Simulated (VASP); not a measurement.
# Ga7SeN7 (a cell with a defect) in VASP: further runs

Ga7SeN7 (a cell with a defect) is run at these levels: PBEsol, PBEsol+D3(BJ); tasks: single point.

Everything below comes from runs of VASP 6.6.1. Logs are shortened: lines on timing, memory, paths and dates and some standing lists are left out, and cuts for length are marked.

## Step 1: The cell of the first run

The cell holds a defect, 15 atoms: a = 6.365 Å, b = 5.513 Å, c = 5.186 Å, α = 90.00°, β = 90.00°, γ = 90.00°.

## Step 2: Single point, PBEsol, collinear spin

Contents of INCAR:

```
PREC = Accurate
ENCUT = 520
EDIFF = 1E-6
ISMEAR = -1
SIGMA = 0.05
LREAL = Auto
LASPH = T
NELM = 150
ALGO = Normal
ISIF = 2
LWAVE = F
LCHARG = F
ISPIN = 2
MAGMOM = 0 0.286 0.286 0 0.286 0 0 0.286 0.286 0 0.286 0 0 0 0.286
LORBIT = 11
GGA = PS
NBANDS = 83
NELECT = 134.0
```

Contents of KPOINTS:

```
Automatic mesh
0
Gamma
  2 2 2
  0.5 0.5 0.5
```

Contents of POSCAR:

```
Ga7SeN7
1.0
    6.3654920000      0.0000000000      0.0000000000
    0.0000000000      5.5126780000      0.0000000000
    0.0000000000      0.0000000000      5.1856180000
Ga N Se
7 7 1
Direct
    0.0016650000      0.6594600000      0.5066090000
    0.7522300000      0.1693340000      0.4988320000
    0.5024190000      0.6723310000      0.5042050000
    0.9977910000      0.3325070000      0.9961680000
    0.4952470000      0.3318660000      0.9977160000
    0.2503550000      0.8349920000      0.0072710000
    0.7494500000      0.8296290000      0.9950620000
    0.0006350000      0.3398580000      0.3745990000
    0.2513220000      0.8296520000      0.3780000000
    0.7518420000      0.8307500000      0.3756060000
    0.2511640000      0.1721370000      0.8800450000
    0.0030690000      0.6651800000      0.8783410000
    0.7556560000      0.1720350000      0.8758380000
    0.5001530000      0.6606200000      0.8796010000
    0.5016190000      0.3346930000      0.3737700000
```

Potentials or basis: VASP PAW PBE potentials, release 64 (Ga_d, N, Se).

On the command line:

```
$ cat potpaw_PBE.64/Ga_d/POTCAR potpaw_PBE.64/N/POTCAR potpaw_PBE.64/Se/POTCAR > POTCAR
$ mpirun -np 1 vasp_std > vasp.out
```

OUTCAR:

```text
PREC = Accurate
   ENCUT = 520
   EDIFF = 1E-6
   ISMEAR = -1
   LREAL = Auto
   LASPH = T
   NELM = 150
   ISIF = 2
   ISPIN = 2
   LORBIT = 11
   GGA = PS
   NELECT = 134.0

 ion  position               nearest neighbor table
   1  0.002  0.659  0.507-   8 1.89  12 1.93   9 1.96  10 1.97
   2  0.752  0.169  0.499-  15 1.95   8 1.95  13 1.96  10 1.97
   3  0.502  0.672  0.504-  10 1.93   9 1.93  14 1.95  15 1.98
   4  0.998  0.333  0.996-  13 1.88  12 1.93  11 1.94   8 1.96
   5  0.495  0.332  0.998-  11 1.89  14 1.91  15 1.95  13 1.98
   6  0.250  0.835  0.007-   9 1.92  12 1.95  11 1.97  14 1.97
   7  0.749  0.830  0.995-  14 1.94  12 1.95  10 1.97  13 1.99
   8  0.001  0.340  0.375-   1 1.89   2 1.95   4 1.96
   9  0.251  0.830  0.378-   6 1.92   3 1.93   1 1.96
  10  0.752  0.831  0.376-   3 1.93   1 1.97   2 1.97   7 1.97
  11  0.251  0.172  0.880-   5 1.89   4 1.94   6 1.97
  12  0.003  0.665  0.878-   1 1.93   4 1.93   7 1.95   6 1.95
  13  0.756  0.172  0.876-   4 1.88   2 1.96   5 1.98   7 1.99
  14  0.500  0.661  0.880-   5 1.91   7 1.94   3 1.95   6 1.97
  15  0.502  0.335  0.374-   2 1.95   5 1.95   3 1.98

  LATTYP: Found a simple orthorhombic cell.
 ALAT       =     5.1856180000
 B/A-ratio  =     1.0630705926
 C/A-ratio  =     1.2275281365

  Lattice vectors:

 A1 = (   0.0000000000,   0.0000000000,  -5.1856180000)
 A2 = (   0.0000000000,   5.5126780000,   0.0000000000)
 A3 = (   6.3654920000,   0.0000000000,   0.0000000000)

Analysis of symmetry for initial positions (statically):
=====================================================================
 Subroutine PRICEL returns:
 Original cell was already a primitive cell.

 Routine SETGRP: Setting up the symmetry group for a
 simple orthorhombic supercell.

 Subroutine GETGRP returns: Found  1 space group operations
 (whereof  1 operations were pure point group operations)
 out of a pool of  8 trial point group operations.

The static configuration has the point symmetry C_1 .

Analysis of symmetry for dynamics (positions and initial velocities):
=====================================================================
 Subroutine PRICEL returns:
 Original cell was already a primitive cell.

 Routine SETGRP: Setting up the symmetry group for a
 simple orthorhombic supercell.

 Subroutine GETGRP returns: Found  1 space group operations
 (whereof  1 operations were pure point group operations)
 out of a pool of  8 trial point group operations.

The dynamic configuration has the point symmetry C_1 .

Analysis of structural, dynamic, and magnetic symmetry:
=====================================================================
 Subroutine PRICEL returns:
 Original cell was already a primitive cell.

 Routine SETGRP: Setting up the symmetry group for a
 simple orthorhombic supercell.

 Subroutine GETGRP returns: Found  1 space group operations
 (whereof  1 operations were pure point group operations)
 out of a pool of  8 trial point group operations.

The overall configuration has the point symmetry C_1 .

 Subroutine INISYM returns: Found  1 space group operations
 (whereof  1 operations are pure point group operations),
 and found     1 'primitive' translations

----------------------------------------------------------------------------------------

                                     Primitive cell

  volume of cell :     181.9680

  direct lattice vectors                    reciprocal lattice vectors
     6.365492000  0.000000000  0.000000000     0.157097048  0.000000000  0.000000000
     0.000000000  5.512678000  0.000000000     0.000000000  0.181400038  0.000000000
     0.000000000  0.000000000  5.185618000     0.000000000  0.000000000  0.192841046

  length of vectors
     6.365492000  5.512678000  5.185618000     0.157097048  0.181400038  0.192841046

  position of ions in fractional coordinates (direct lattice)
     0.001665000  0.659460000  0.506609000
     0.752230000  0.169334000  0.498832000
     0.502419000  0.672331000  0.504205000
     0.997791000  0.332507000  0.996168000
[... 85 lines left out ...]
   NFREE  =      0    steps in history (QN), initial steepest desc. (CG)
   ISIF   =      2    stress and relaxation
   ISYM   =      2    0-nonsym 1-usesym 2-fastsym
   POTIM  = 0.5000    time-step for ionic-motion
   TEBEG  =    0.0;   TEEND  =   0.0 temperature during run
   PSTRESS=    0.0 pullay stress
   NELECT =     134.0000    total number of electrons
   NUPDOWN=      -1.0000    fix difference up-down
   EMIN   =  10.00;   EMAX   =-10.00  energy-range for DOS
   EFERMI =   0.00;   METHOD = LEGACY
   ISMEAR =    -1;   SIGMA  =   0.05  broadening in eV -4-tet -1-fermi 0-gaus
   EFERMI_NEDOS =   21; number of points for ismear=-14 and -15
   IALGO  =     38    algorithm
   IMIX   =      4    mixing-type and parameters
     AMIX     =   0.40;   BMIX     =  1.00
     AMIX_MAG =   1.60;   BMIX_MAG =  1.00
  volume/ion in A,a.u.               =      12.13        81.87
  Fermi-wavevector in a.u.,A,eV,Ry     =   1.478353  2.793681 29.735896  2.185527
  Thomas-Fermi vector in A             =   2.592644
   LORBIT       =     11    0 simple, 1 ext, 2 COOP (PROOUT), +10 PAW based schemes
   GGA     = PS    functional components
   LHFCALC =     F    Hartree Fock is set to
   AEXX    =    0.0000 exact exchange contribution
   IVDW    =     0    specifies the selected vdW correction
   LEPSILON=     F    determine dielectric tensor
   LRPA    =     F    only Hartree local field effects (RPA)
 spin polarized calculation
  energy-cutoff  :      520.00
  volume of cell :      181.97
 maximum number of plane-waves:      4899
   NGX = 23   NGY = 21   NGZ = 19

 number of electron     133.9999997 magnetization      -0.0123882

 number of electron     133.9999997 magnetization       0.0000179

 Free energy of the ion-electron system (eV)
  ---------------------------------------------------
  ext. energy  EPLUGINS =         0.00000000
  ---------------------------------------------------
  free energy    TOTEN  =       -74.60240452 eV

  energy without entropy =      -74.60240452  energy(sigma->0) =      -74.60240452

 E-fermi :   7.1204     XC(G=0): -11.7804

 val. band max:        5.9511248453   @ k =  -0.2500  -0.2500   0.2500
 cond. band min:       8.9074230180   @ k =  -0.2500  -0.2500   0.2500
 fundamental gap:      2.9562981727
 Fermi energy:         7.1203591290

 spin component 1

 k-point     1 :       0.2500    0.2500    0.2500
  band No.  band energies     occupation
      1     -11.8147      1.00000
      2     -10.9717      1.00000
      3     -10.7453      1.00000
      4     -10.5530      1.00000
      5     -10.4268      1.00000
      6      -9.7417      1.00000
[... 317 lines left out ...]
     78      12.4941      0.00000
     79      12.7236      0.00000
 Fermi energy:         7.1203591290

 spin component 2

 k-point     1 :       0.2500    0.2500    0.2500
  band No.  band energies     occupation
      1     -11.8147      1.00000
      2     -10.9717      1.00000
      3     -10.7453      1.00000
      4     -10.5530      1.00000
      5     -10.4268      1.00000
      6      -9.7417      1.00000
[... 317 lines left out ...]
     78      12.4941      0.00000
     79      12.7236      0.00000
 [bands above 79 left out]

------------------------ aborting loop because EDIFF is reached ----------------------------------------

  FORCE on cell =-STRESS in cart. coord.  units (eV):
  Direction    XX          YY          ZZ          XY          YZ          ZX
  --------------------------------------------------------------------------------------
  -------------------------------------------------------------------------------------
  Total       33.0470918     42.3478894     46.9166724     -7.6813874      3.3983792      7.3823151
  in kB      290.9703297    372.8612310    413.0880779    -67.6324508     29.9217711     64.9992036
  external PRESSURE =     358.9732128 kB  Pullay stress =       0.0000000 kB

 VOLUME and BASIS-vectors are now :
 -----------------------------------------------------------------------------
  energy-cutoff  :      520.00
  volume of cell :      181.97
      direct lattice vectors                 reciprocal lattice vectors
     6.365492000  0.000000000  0.000000000     0.157097048  0.000000000  0.000000000
     0.000000000  5.512678000  0.000000000     0.000000000  0.181400038  0.000000000
     0.000000000  0.000000000  5.185618000     0.000000000  0.000000000  0.192841046

 POSITION                                       TOTAL-FORCE (eV/Angst)
 -----------------------------------------------------------------------------------
      0.01060      3.63539      2.62708         1.347930      0.067967     -1.189978
      4.78831      0.93348      2.58675         9.355640     -4.180542      2.584075
      3.19814      3.70634      2.61461        -1.367599      8.292592      2.263372
      6.35143      1.83300      5.16575         1.869261     -0.283874      1.439927
      3.15249      1.82947      5.17377        -0.815332     -0.886528     -9.445927
      1.59363      4.60304      0.03770        -0.192936      1.415351      0.459489
      4.77062      4.57348      5.16001         0.476529      0.256093      0.497781
      0.00404      1.87353      1.94253        -1.334347     -0.215839     -0.283347
      1.59979      4.57360      1.96016         0.265909     -1.149944     -0.001818
      4.78584      4.57966      1.94775        -0.018327      0.833616      0.071146
      1.59878      0.94894      4.56358         0.030056     -0.618087      0.492328
      0.01954      3.66692      4.55474        -0.706684      0.531757     -0.121830
      4.81012      0.94837      4.54176        -1.108878     -1.108469     -0.339487
      3.18372      3.64179      4.56127         0.479397      0.772547     -0.466197
      3.19305      1.84505      1.93823        -8.280619     -3.726640      4.040465
 -----------------------------------------------------------------------------------
    total drift:                                0.000664      0.004618     -0.011395

  FREE ENERGIE OF THE ION-ELECTRON SYSTEM (eV)
  ---------------------------------------------------
  free  energy   TOTEN  =       -74.6024045177 eV

  energy  without entropy=      -74.6024045177  energy(sigma->0) =      -74.60240452

 total charge

# of ion       s       p       d       tot
------------------------------------------
    1        0.820   0.964  10.207  11.991
    2        0.885   1.141  10.242  12.267
    3        0.876   1.137  10.247  12.261
    4        0.816   0.973  10.214  12.003
    5        0.887   1.173  10.265  12.324
    6        0.813   0.929  10.190  11.931
    7        0.813   0.926  10.182  11.921
    8        1.241   2.459   0.000   3.700
    9        1.238   2.454   0.000   3.692
   10        1.230   2.526   0.000   3.756
   11        1.234   2.464   0.000   3.699
   12        1.226   2.545   0.000   3.772
   13        1.227   2.538   0.000   3.765
   14        1.227   2.547   0.000   3.774
   15        1.485   2.945   0.143   4.574
--------------------------------------------------
tot         16.018  27.721  71.689 115.429

 magnetization (x)

# of ion       s       p       d       tot
------------------------------------------
    1        0.000  -0.000   0.000  -0.000
    2       -0.000  -0.000   0.000  -0.000
    3        0.000  -0.000   0.000  -0.000
    4        0.000  -0.000  -0.000  -0.000
    5       -0.000  -0.000  -0.000  -0.000
    6        0.000  -0.000   0.000   0.000
    7        0.000  -0.000  -0.000   0.000
    8        0.000   0.000   0.000   0.000
    9        0.000   0.000   0.000   0.000
   10       -0.000  -0.000   0.000  -0.000
   11        0.000  -0.000   0.000   0.000
   12       -0.000  -0.000   0.000  -0.000
   13       -0.000  -0.000   0.000  -0.000
   14       -0.000  -0.000   0.000  -0.000
   15       -0.000  -0.000   0.000  -0.000
--------------------------------------------------
tot         -0.000  -0.000   0.000  -0.000
```

Wall time 2.8 min (1 thread of Intel Xeon 8481C, shared host); peak memory 0.37 GiB.

Results:

| Quantity | Value |
| --- | --- |
| Free energy | -74.6024 eV |
| Largest force | 10.568 eV/Å |
| Net moment | 0.00 μB per cell |
| Valence electrons inside the program's atomic spheres | Ga 11.99, 12.27, 12.26, 12.00, 12.32, 11.93, 11.92; N 3.70, 3.69, 3.76, 3.77 (each value once); Se 4.57 |

Forces on the atoms (eV/Å):
```
Ga   1.348  0.068 -1.190
Ga   9.356 -4.181  2.584
Ga  -1.368  8.293  2.263
Ga   1.869 -0.284  1.440
Ga  -0.815 -0.887 -9.446
Ga  -0.193  1.415  0.459
Ga   0.477  0.256  0.498
N   -1.334 -0.216 -0.283
N    0.266 -1.150 -0.002
N   -0.018  0.834  0.071
N    0.030 -0.618  0.492
N   -0.707  0.532 -0.122
N   -1.109 -1.108 -0.339
N    0.479  0.773 -0.466
Se  -8.281 -3.727  4.040
```

Caveat: the k points lie up to 0.61 Å⁻¹ apart; the cell carries a net charge on a neutralising background, which shifts energy and pressure; the cell is charged against a uniform background, so pressure and absolute levels hang on convention; the PAW data sets were made with another functional, which shifts forces and pressure a little.

## Step 3: Single point, PBEsol+D3(BJ), collinear spin

Contents of INCAR:

```
SYSTEM = Ga7SeN7
  PREC = Accurate
  ENCUT = 520
  EDIFF = 1E-6
  ISMEAR = -1
  SIGMA = 0.05
  LREAL = Auto
  LASPH = .True.
  NELM = 150
  ALGO = Normal
  ISIF = 2
  LWAVE = .False.
  LCHARG = .False.
  ISPIN = 2
  MAGMOM = 0 0.31 0.31 0 0.31 0 0 0.31 0.31 0 0.31 0 0 0 0.31
  LORBIT = 11
  GGA = PS
  IVDW = 12
  NBANDS = 83
  NELECT = 134.0
```

KPOINTS is that of step 2.

POSCAR is that of step 2.

Potentials or basis: VASP PAW PBE potentials, release 64 (Ga_d, N, Se).

On the command line:

```
$ cat potpaw_PBE.64/Ga_d/POTCAR potpaw_PBE.64/N/POTCAR potpaw_PBE.64/Se/POTCAR > POTCAR
$ mpirun -np 1 vasp_std > vasp.out
```

Run time: 2.9 min. Hardware: 1 thread of Intel Xeon 8481C, shared host; peak memory 0.38 GiB.

The run converged. Its results:

* Free energy: -78.0310 eV
* Largest force: 10.570 eV/Å
* Net moment: 0.00 μB per cell
* Valence electrons inside the program's atomic spheres: Ga 11.99, 12.27, 12.26, 12.00, 12.32, 11.93, 11.92; N 3.70, 3.69, 3.76, 3.77 (each value once); Se 4.57
* Dispersion energy per atom: -0.229 eV

Forces in eV/Å, atoms in the order of the input:
```
Ga   1.351  0.071 -1.187
Ga   9.357 -4.182  2.584
Ga  -1.371  8.293  2.264
Ga   1.873 -0.287  1.438
Ga  -0.819 -0.890 -9.446
Ga  -0.199  1.416  0.458
Ga   0.482  0.261  0.496
N   -1.333 -0.217 -0.282
N    0.265 -1.149  0.000
N   -0.017  0.835  0.072
N    0.029 -0.619  0.492
N   -0.706  0.532 -0.123
N   -1.108 -1.110 -0.340
N    0.479  0.775 -0.467
Se  -8.283 -3.729  4.040
```

Levels at points of the mesh, in eV from the Fermi level:
Spin up:
```
           k point  band 64  band 65  band 66  band 67  band 68  band 69  band 70  band 71
(0.25, 0.25, 0.25)    -2.79    -2.09    -1.42    -1.26     1.82     2.20     2.52     3.00
```
Spin down:
| k point | band 64 | band 65 | band 66 | band 67 | band 68 | band 69 | band 70 | band 71 |
| --- | --- | --- | --- | --- | --- | --- | --- | --- |
| (0.25, 0.25, 0.25) | -2.79 | -2.09 | -1.42 | -1.26 | 1.82 | 2.20 | 2.52 | 3.00 |

Caveat: the k points lie up to 0.61 Å⁻¹ apart; the cell carries a net charge on a neutralising background, which shifts energy and pressure; the cell is charged against a uniform background, so pressure and absolute levels hang on convention; the PAW data sets were made with another functional, which shifts forces and pressure a little.
